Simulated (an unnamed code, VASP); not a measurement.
## Lu: VASP beside the unnamed code

```
Lu
1.0
    -1.89549    1.89549    1.89549
     1.89549   -1.89549    1.89549
     1.89549    1.89549   -1.89549
Lu
1
Cartesian
  0.0000 0.0000 0.0000
```

Alike in both runs: task single point; functional r2SCAN; k mesh 13 × 13 × 13; occupations fermi-dirac, width 0.1 eV; no spin polarisation.

```csv
,VASP,unnamed code
version,VASP 6.6.1,unnamed code
potentials or method,"VASP PAW PBE potentials, release 64 (Lu)","plane waves (500 eV) with PAW, scalar-relativistic"
plane-wave cutoff (eV),520,500
valence electrons in the cell,25,25
```

VASP gave:

| Quantity | Value |
| --- | --- |
| pressure (GPa) | 4.4 |

Task: Which values does the unnamed code return?

Result: Pressure (GPa): 4.2.

VASP's potentials were made for PBE, not for r2SCAN.

Spin-orbit coupling is off throughout.

Time and hardware:

- unnamed code: 8.1 s of wall time on 1 thread of an Intel Xeon Platinum 8259CL (Skylake/Cascade Lake), started by `dft run input.yaml --threads 1 --pin off --max-ram 3584MiB --backend cpu --events-out ev --progress --plain --runs-dir out`.

Each time is that of a single run on a shared host, so it is rough. A run may also have computed things that aren't shown. The unnamed code was a development build.
